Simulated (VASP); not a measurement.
Write the native input for VASP 6.6.1 that does the following.

| Property | Result |
| --- | --- |
| Task | single point |
| Functional | PBE |
| Potentials or basis | VASP PAW PBE potentials, release 64 (Sc_sv, Mo_sv) |
| Cutoff | 520 eV |
| k mesh | 4 × 4 × 4 |
| Occupations | gaussian, width 0.1 eV |
| Spin | no spin polarisation |
| Dipole correction | no |
| Further INCAR settings | ALGO = Normal; EDIFF = 1e-06; NBANDS = 25 |

The structure of Sc2Mo lies in POSCAR:

```
Sc2Mo
1.0
    0.0000000000      3.2426781281      3.2426781281
    3.2426781281      0.0000000000      3.2426781281
    3.2426781281      3.2426781281      0.0000000000
Sc Mo
2 1
Direct
    0.2500000000      0.2500000000      0.2500000000
    0.7500000000      0.7500000000      0.7500000000
    0.5000000000      0.5000000000      0.5000000000
```

The cell was generated, and may not be a known phase.

One way to write it, as run:

INCAR

```
SYSTEM = Sc2Mo
PREC     = Accurate       ! precision mode
ENCUT    = 520            ! plane-wave cutoff, eV
EDIFF    = 1E-6           ! SCF threshold, eV
ISMEAR   = 0              ! smearing method
SIGMA    = 0.1            ! smearing width, eV
LREAL    = .False.        ! projectors in reciprocal space
LASPH    = .True.         ! aspherical terms in the spheres
NELM     = 60             ! most SCF steps
ALGO     = Normal         ! electronic algorithm
ISIF     = 2              ! what is computed and relaxed
LWAVE    = .False.        ! write WAVECAR
LCHARG   = .False.        ! write CHGCAR
GGA      = PE             ! functional
NBANDS   = 25             ! bands
```

KPOINTS

```
Automatic mesh
0
Gamma
  4 4 4
  0 0 0
```

Potentials or basis: VASP PAW PBE potentials, release 64 (Sc_sv, Mo_sv).

Run with:

```console
$ cat potpaw_PBE.64/Sc_sv/POTCAR potpaw_PBE.64/Mo_sv/POTCAR > POTCAR
$ mpirun -np 1 vasp_std > vasp.out
```

Results of the run:

- Pressure: 0.1 GPa
- Band gap on the k mesh: zero (bands 18 and 19 overlap by 0.43 eV)

Caveat: the k points lie up to 0.42 Å⁻¹ apart.

Wall time 22 s on 1 thread of Intel Xeon 8481C, on a shared host, peak memory 0.2 GiB.
